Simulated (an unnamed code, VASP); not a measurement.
Nb in VASP and in the unnamed code

```
CELL_PARAMETERS angstrom
0.00000 4.90749 0.00000
0.00000 0.00000 5.19235
2.83334 0.00000 0.00000
ATOMIC_POSITIONS crystal
Nb 0.33333 0.25000 0.00000
Nb 0.83333 0.25000 0.50000
Nb 0.16667 0.75000 0.50000
Nb 0.66667 0.75000 0.00000
```

Alike in both runs: task single point; functional PBEsol; k mesh 8 × 7 × 13; occupations fermi-dirac, width 0.1 eV; no spin polarisation.

```csv
,VASP,unnamed code
version,VASP 6.6.1,unnamed code
potentials or method,"VASP PAW PBE potentials, release 64 (Nb_sv), cutoff 520 eV","all-electron LAPW, scalar-relativistic"
```

|  | VASP | unnamed code | unnamed code less VASP |
| --- | --- | --- | --- |
| pressure (GPa) | -0.3 | 0.0 | +0.29 |
| traceless stress, the component that is largest in VASP (GPa) | -0.11 | -0.12 | -0.014 |

VASP's potentials were made for PBE, not for PBEsol. The unnamed code ran all-electron here, and VASP with PAW potentials.

Cost of the runs:

|  | VASP | unnamed code |
| --- | --- | --- |
| wall time | not given | 167 s |
| run on | 1 core | 2 threads |
| processor | Intel Xeon Platinum 8259CL (Skylake/Cascade Lake) | Arm Neoverse N1 |
| launch command | `mpirun -np 1 vasp_std > vasp.out` | `dft run input.yaml --threads 2 --pin off --max-ram 4096MiB --backend cpu --events-out ev --progress --plain --runs-dir out` |

Each run was timed once on a host shared with other jobs, which can slow it. A time includes anything else that the run computed. The unnamed code was a development build.
